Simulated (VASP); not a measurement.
# SnSe2 in VASP: notebook, part 2 of 2

VASP 6.6.1. The steps go on from the part before.

**3. Relaxation of cell and atoms, PBEsol**

This run uses another cell than the first one.

Contents of INCAR:

```
SYSTEM = SnSe2
  ALGO = Normal
  DIPOL = 0.5 0.5 0.295
  EDIFF = 1E-7
  EDIFFG = -0.005
  ENCUT = 500
  GGA = PS
  GGA_COMPAT = .False.
  IBRION = 2
  IDIPOL = 3
  ISIF = 3
  ISMEAR = -1
  LASPH = .True.
  LATTICE_CONSTRAINTS = .TRUE. .TRUE. .FALSE.
  LCHARG = .False.
  LDIPOL = .True.
  LREAL = .False.
  LWAVE = .False.
  NELM = 120
  NELMDL = -8
  NELMIN = 4
  NSW = 80
  PREC = Accurate
  SIGMA = 0.02
```

Contents of KPOINTS:

```
k-points
0
Gamma
  12 12 1
  0 0 0
```

Contents of POSCAR:

```
SnSe2
1.0
    3.7944583551      0.0000000000      0.0000000000
   -1.8972291775      3.2860973291      0.0000000000
    0.0000000000      0.0000000000     30.5319178408
Sn Se
1 2
Direct
    0.3333333333      0.6666666667      0.2947734907
    0.6666666667      0.3333333333      0.3512628578
    0.6666666667      0.3333333333      0.2382841237
```

Potentials or basis: VASP PAW PBE potentials, release 64 (Sn_d, Se).

The run is started by

```bash
$ cat potpaw_PBE.64/Sn_d/POTCAR potpaw_PBE.64/Se/POTCAR > POTCAR
$ mpirun -np 1 vasp_std > vasp.out
```

OUTCAR:

```text
SYSTEM = SnSe2
   EDIFF = 1E-7
   EDIFFG = -0.005
   ENCUT = 500
   GGA = PS
   IBRION = 2
   ISIF = 3
   ISMEAR = -1
   LASPH = .True.
   LREAL = .False.
   NELM = 120
   NELMDL = -8
   NELMIN = 4
   NSW = 80
   PREC = Accurate

 ion  position               nearest neighbor table
   1  0.333  0.667  0.295-   3 2.79   3 2.79   3 2.79   2 2.79   2 2.79   2 2.79
   2  0.667  0.333  0.351-   1 2.79   1 2.79   1 2.79
   3  0.667  0.333  0.238-   1 2.79   1 2.79   1 2.79

  LATTYP: Found a hexagonal cell.
 ALAT       =     3.7944583551
 C/A-ratio  =     8.0464495808

  Lattice vectors:

 A1 = (   3.7944583551,   0.0000000000,   0.0000000000)
 A2 = (  -1.8972291775,   3.2860973291,   0.0000000000)
 A3 = (   0.0000000000,   0.0000000000,  30.5319178408)

Analysis of symmetry for initial positions (statically):
=====================================================================
 Subroutine PRICEL returns:
 Original cell was already a primitive cell.

 Routine SETGRP: Setting up the symmetry group for a
 hexagonal supercell.

 Subroutine GETGRP returns: Found 12 space group operations
 (whereof  6 operations were pure point group operations)
 out of a pool of 24 trial point group operations.

The static configuration has the point symmetry C_3v.
 The point group associated with its full space group is D_3h.

Analysis of symmetry for dynamics (positions and initial velocities):
=====================================================================
 Subroutine PRICEL returns:
 Original cell was already a primitive cell.

 Routine SETGRP: Setting up the symmetry group for a
 hexagonal supercell.

 Subroutine GETGRP returns: Found 12 space group operations
 (whereof  6 operations were pure point group operations)
 out of a pool of 24 trial point group operations.

The dynamic configuration has the point symmetry C_3v.
 The point group associated with its full space group is D_3h.

 Subroutine INISYM returns: Found 12 space group operations
 (whereof  6 operations are pure point group operations),
 and found     1 'primitive' translations

----------------------------------------------------------------------------------------

                                     Primitive cell

  volume of cell :     380.7012

  direct lattice vectors                    reciprocal lattice vectors
     3.794458355  0.000000000  0.000000000     0.263542226  0.152156175  0.000000000
    -1.897229178  3.286097329  0.000000000     0.000000000  0.304312350  0.000000000
     0.000000000  0.000000000 30.531917841     0.000000000  0.000000000  0.032752610

  length of vectors
     3.794458355  3.794458355 30.531917841     0.304312350  0.304312350  0.032752610

  position of ions in fractional coordinates (direct lattice)
     0.333333333  0.666666667  0.294773491
[... 66 lines left out ...]
   ISTART =      0    job   : 0-new  1-cont  2-samecut
   ICHARG =      2    charge: 1-file 2-atom 10-const
   ISPIN  =      1    spin polarized calculation?
   LNONCOLLINEAR =      F non collinear calculations
   LSORBIT =      F    spin-orbit coupling
   LASPH  =      T    aspherical Exc in radial PAW
   ENCUT  =  500.0 eV  36.75 Ry    6.06 a.u.   6.92  6.92 55.67*2*pi/ulx,y,z
   NELM   =    120;   NELMIN=  4; NELMDL= -8     # of ELM steps
   EDIFF  = 0.1E-06   stopping-criterion for ELM
   LREAL  =      F    real-space projection
   EDIFFG = -.5E-02   stopping-criterion for IOM
   NSW    =     80    number of steps for IOM
   IBRION =      2    ionic relax: 0-MD 1-quasi-New 2-CG
   NFREE  =      1    steps in history (QN), initial steepest desc. (CG)
   ISIF   =      3    stress and relaxation
   ISYM   =      2    0-nonsym 1-usesym 2-fastsym
   POTIM  = 0.5000    time-step for ionic-motion
   TEBEG  =    0.0;   TEEND  =   0.0 temperature during run
   PSTRESS=    0.0 pullay stress
   NELECT =      26.0000    total number of electrons
   NUPDOWN=      -1.0000    fix difference up-down
   EMIN   =  10.00;   EMAX   =-10.00  energy-range for DOS
   EFERMI =   0.00;   METHOD = LEGACY
   ISMEAR =    -1;   SIGMA  =   0.02  broadening in eV -4-tet -1-fermi 0-gaus
   EFERMI_NEDOS =   21; number of points for ismear=-14 and -15
   IALGO  =     38    algorithm
   IMIX   =      4    mixing-type and parameters
     AMIX     =   0.40;   BMIX     =  1.00
     AMIX_MAG =   1.60;   BMIX_MAG =  1.00
  volume/ion in A,a.u.               =     126.90       856.37
  Fermi-wavevector in a.u.,A,eV,Ry     =   0.669172  1.264552  6.092571  0.447791
  Thomas-Fermi vector in A             =   1.744307
   LORBIT       =      0    0 simple, 1 ext, 2 COOP (PROOUT), +10 PAW based schemes
   GGA     = PS    functional components
   LHFCALC =     F    Hartree Fock is set to
   AEXX    =    0.0000 exact exchange contribution
   IVDW    =     0    specifies the selected vdW correction
   LEPSILON=     F    determine dielectric tensor
   LRPA    =     F    only Hartree local field effects (RPA)
 conjugate gradient relaxation of ions
 non-spin polarized calculation
  energy-cutoff  :      500.00
  volume of cell :      380.70
 maximum number of plane-waves:      9721
 NGX is ok and might be reduce to    28
   NGX = 13   NGY = 13   NGZ =111

--------------------------------------- Ionic step        1  -------------------------------------------

 number of electron      26.0000002 magnetization

 Free energy of the ion-electron system (eV)
  ---------------------------------------------------
  ext. energy  EPLUGINS =         0.00000000
  ---------------------------------------------------
  free energy    TOTEN  =       -12.09684898 eV

  energy without entropy =      -12.09537200  energy(sigma->0) =      -12.09611049

------------------------ aborting loop because EDIFF is reached ----------------------------------------

  FORCE on cell =-STRESS in cart. coord.  units (eV):
  Direction    XX          YY          ZZ          XY          YZ          ZX
  --------------------------------------------------------------------------------------
  -------------------------------------------------------------------------------------
  Total       -1.3062235     -1.3062235     -0.8404504     -0.0000000      0.0000000     -0.0000000
  in kB       -5.4972284     -5.4972284     -3.5370268     -0.0000000      0.0000000     -0.0000000
  external PRESSURE =      -4.8438279 kB  Pullay stress =       0.0000000 kB
[... 18 lines left out ...]
  FREE ENERGIE OF THE ION-ELECTRON SYSTEM (eV)
  ---------------------------------------------------
  free  energy   TOTEN  =       -12.0968489799 eV

  energy  without entropy=      -12.0953719969  energy(sigma->0) =      -12.09611049

 dipolmoment           0.000000      0.000000     -0.000000 electrons x Angstroem

--------------------------------------- Ionic step        2  -------------------------------------------

 number of electron      26.0000001 magnetization

------------------------ aborting loop because EDIFF is reached ----------------------------------------
[... 217 lines left out ...]
--------------------------------------- Ionic step        8  -------------------------------------------

 number of electron      26.0000003 magnetization

 dipolmoment           0.000000      0.000000      0.000000 electrons x Angstroem

 Free energy of the ion-electron system (eV)
  ---------------------------------------------------
  ext. energy  EPLUGINS =         0.00000000
  ---------------------------------------------------
  free energy    TOTEN  =       -12.12233792 eV

  energy without entropy =      -12.12092928  energy(sigma->0) =      -12.12163360

 E-fermi :  -3.4704     XC(G=0):  -2.3608

 val. band max:       -3.4981214603   @ k =   0.5000   0.0000   0.0000
 cond. band min:      -3.4457835060   @ k =   0.0000   0.0000   0.0000
 fundamental gap:      0.0523379543
 Fermi energy:        -3.4704140633

 k-point     1 :       0.0000    0.0000    0.0000
  band No.  band energies     occupation
      1     -25.1802      2.00000
      2     -25.1802      2.00000
      3     -25.0961      2.00000
      4     -25.0895      2.00000
      5     -25.0895      2.00000
      6     -17.5535      2.00000
[... 359 lines left out ...]
      6     -15.8930      2.00000
[... 9 lines left out ...]
     16       2.2817      0.00000
     17       2.4713      0.00000

------------------------ aborting loop because EDIFF is reached ----------------------------------------

 vacuum level on the upper side and lower side of the slab       (xc-potential included)        -0.054        -0.054

  FORCE on cell =-STRESS in cart. coord.  units (eV):
  Direction    XX          YY          ZZ          XY          YZ          ZX
  --------------------------------------------------------------------------------------
  -------------------------------------------------------------------------------------
  Total        0.0147012      0.0147012     -0.0034620      0.0000000      0.0000000     -0.0000000
  in kB        0.0640176      0.0640176     -0.0150758      0.0000000      0.0000000     -0.0000000
  external PRESSURE =       0.0376532 kB  Pullay stress =       0.0000000 kB
[... 18 lines left out ...]
  FREE ENERGIE OF THE ION-ELECTRON SYSTEM (eV)
  ---------------------------------------------------
  free  energy   TOTEN  =       -12.1223379194 eV

  energy  without entropy=      -12.1209292764  energy(sigma->0) =      -12.12163360

 reached required accuracy - stopping structural energy minimisation

 vacuum level on the upper side and lower side of the slab         2.073         2.073
```

It took 13 min on 1 thread of Intel Xeon Platinum 8259CL at 2.50GHz (Skylake/Cascade Lake), shared host; peak memory 0.53 GiB.

Results:

```
Free energy                           : -12.1223 eV
Relaxed cell                          : a = 3.730 Å, b = 3.730 Å, c = 30.532 Å, α = 90.00°, β = 90.00°, γ = 120.00°
Space group after relaxing (to 0.1 Å) : P-6m2 (No. 187)
Energy gained by relaxing             : 8.5 meV/atom
Ionic steps                           : 8
Band gap on the k mesh                : zero (bands 13 and 14 overlap by 0.05 eV)
```

Step by step:
```csv
step,energy change (eV),largest force (eV/Å),pressure (GPa),volume (Å³)
1,0.0000,0.2394,-0.48,380.70
2,-0.0241,0.0261,0.11,364.88
3,-0.0254,0.0259,-0.01,367.70
4,-0.0254,0.0305,-0.02,367.96
5,-0.0255,0.0174,-0.02,368.10
6,-0.0255,0.0055,-0.01,368.22
7,-0.0255,0.0035,-0.01,368.25
8,-0.0255,0.0018,0.00,367.93
```

Final structure:
```cif
data_structure
_symmetry_space_group_name_H-M 'P 1'
_symmetry_Int_Tables_number 1
_cell_length_a 3.7303
_cell_length_b 3.7303
_cell_length_c 30.5319
_cell_angle_alpha 90.000
_cell_angle_beta 90.000
_cell_angle_gamma 120.000
_cell_volume 367.93
loop_
_atom_site_label
_atom_site_type_symbol
_atom_site_fract_x
_atom_site_fract_y
_atom_site_fract_z
_atom_site_occupancy
Sn1 Sn 0.33333 0.66667 0.29477 1
Se1 Se 0.66667 0.33333 0.35087 1
Se2 Se 0.66667 0.33333 0.23868 1
```

Levels at points of the mesh, in eV from the Fermi level:
| k point | band 9 | band 10 | band 11 | band 12 | band 13 | band 14 | band 15 | band 16 | band 17 |
| --- | --- | --- | --- | --- | --- | --- | --- | --- | --- |
| (0.00, 0.00, 0.00) | -1.92 | -0.81 | -0.81 | 0.02 | 0.02 | 0.57 | 3.62 | 4.15 | 4.15 |
| (0.50, 0.00, 0.00) | -4.31 | -4.07 | -2.38 | -0.74 | -0.57 | -0.03 | 2.17 | 3.90 | 4.91 |

Caveat: the relaxation moved the vacuum too, so the length across it says nothing of the material; the PAW data sets were made with another functional, which shifts forces and pressure a little; spin-orbit coupling is left out, which moves the levels of the heavy elements.

**4. Relaxation of cell and atoms, r2SCAN**

This run uses another cell than the first one.

POSCAR is that of step 3.

Contents of INCAR.step1:

```
PREC = Accurate
ENCUT = 550
ISMEAR = -1
SIGMA = 0.02
LREAL = False
LASPH = True
NELM = 120
LDIPOL = True
IDIPOL = 3
DIPOL = 0.5 0.5 0.295
GGA = PE
ALGO = Normal
EDIFF = 1E-5
LWAVE = True
LCHARG = False
GGA_COMPAT = False
IBRION = 2
ISIF = 3
EDIFFG = -0.005
NELMIN = 4
NSW = 100
NELMDL = -8
LATTICE_CONSTRAINTS = .TRUE. .TRUE. .FALSE.
```

Contents of INCAR.step2:

```
PREC = Accurate
ENCUT = 550
EDIFF = 1E-7
ISMEAR = -1
SIGMA = 0.02
LREAL = False
LASPH = True
NELM = 120
ALGO = Normal
ISIF = 3
LWAVE = False
LCHARG = False
LDIPOL = True
IDIPOL = 3
DIPOL = 0.5 0.5 0.295
METAGGA = R2SCAN
LMIXTAU = True
IBRION = 2
NSW = 80
EDIFFG = -0.005
ISTART = 1
GGA_COMPAT = False
NELMIN = 4
LATTICE_CONSTRAINTS = .TRUE. .TRUE. .FALSE.
```

Contents of KPOINTS:

```
Automatic mesh
0
Gamma
  12 12 1
```

The run is started by

```bash
$ cat potpaw_PBE.64/Sn_d/POTCAR potpaw_PBE.64/Se/POTCAR > POTCAR
$ cp INCAR.step1 INCAR
$ mpirun -np 1 vasp_std > vasp.out
$ cp INCAR.step2 INCAR
$ mpirun -np 1 vasp_std > vasp.out
```

Run time: 1.8 h. Hardware: 1 thread of Intel Xeon Platinum 8259CL at 2.50GHz (Skylake/Cascade Lake), shared host; peak memory 0.72 GiB.

It converged, with:

* Free energy: -53.7021 eV
* Relaxed cell: a = 3.760 Å, b = 3.760 Å, c = 30.532 Å, α = 90.00°, β = 90.00°, γ = 120.00°
* Space group after relaxing (to 0.1 Å): P-6m2 (No. 187)
* Energy gained by relaxing: 4.4 meV/atom
* Ionic steps: 5
* Band gap on the k mesh: 0.29 eV (least direct gap 0.81 eV)

The path:
| step | energy change (eV) | largest force (eV/Å) | pressure (GPa) | volume (Å³) |
| --- | --- | --- | --- | --- |
| 1 | 0.0000 | 0.2932 | -0.37 | 380.70 |
| 2 | -0.0115 | 0.0548 | 0.06 | 370.97 |
| 3 | -0.0122 | 0.0986 | -0.02 | 372.68 |
| 4 | -0.0130 | 0.0319 | -0.01 | 373.51 |
| 5 | -0.0131 | 0.0005 | 0.00 | 373.90 |

Final structure:
```
Sn Se
1.0
     3.76039    0.00000    0.00000
    -1.88020    3.25659    0.00000
     0.00000    0.00000   30.53192
Sn Se
1 2
Cartesian
  0.0000 2.1711 9.0000
  1.8802 1.0855 10.7055
  1.8802 1.0855 7.2945
```

Levels at points of the mesh, in eV from the valence-band top:
| k point | band 9 | band 10 | band 11 | band 12 | band 13 | band 14 | band 15 | band 16 | band 17 |
| --- | --- | --- | --- | --- | --- | --- | --- | --- | --- |
| (0.00, 0.00, 0.00) | -1.84 | -0.88 | -0.88 | 0.00 | 0.00 | 0.88 | 4.25 | 4.49 | 4.49 |
| (0.50, 0.00, 0.00) | -4.26 | -4.01 | -2.44 | -0.75 | -0.51 | 0.29 | 2.67 | 4.45 | 5.36 |

Caveat: the relaxation moved the vacuum too, so the length across it says nothing of the material; semilocal functionals underestimate gaps, and a narrow one can read as zero; the PAW data sets were made with another functional, which shifts forces and pressure a little; spin-orbit coupling is left out, which moves the levels of the heavy elements.

**5. Summary**

| level | cell | cutoff (eV) | gap on the mesh (eV) | relaxed volume (Å³/atom) |
| --- | --- | --- | --- | --- |
| PBE | relaxed from a = 3.447, b = 3.447, c = 18.000 Å, angles 90.0, 90.0, 120.0°, 3 atoms, atomic positions A | 500 | 0.02 | 74.87 |
| PBEsol | relaxed from a = 3.794, b = 3.794, c = 30.532 Å, angles 90.0, 90.0, 120.0°, 3 atoms, atomic positions B | 500 | none | 122.64 |
| r2SCAN | relaxed from a = 3.794, b = 3.794, c = 30.532 Å, angles 90.0, 90.0, 120.0°, 3 atoms, atomic positions B | 550 | 0.29 | 124.63 |

Alike in all rows: task relaxation of cell and atoms; potentials or basis VASP PAW PBE potentials, release 64 (Sn_d, Se); no spin polarisation; k mesh 12 × 12 × 1; smearing fermi-dirac 0.02 eV.

Caveats: the relaxation moved the vacuum too, so the length across it says nothing of the material; spin-orbit coupling is left out, which moves the levels of the heavy elements; semilocal functionals underestimate gaps, and a narrow one can read as zero (at least some runs); the PAW data sets were made with another functional, which shifts forces and pressure a little (at least some runs); the volume moved by over 15 % at a fixed basis, so the end points are rough (at least some runs).

Absolute energies hang on the potentials; compare differences alone.

The gap in the log of VASP goes by the Fermi energy; the results here count the filled bands.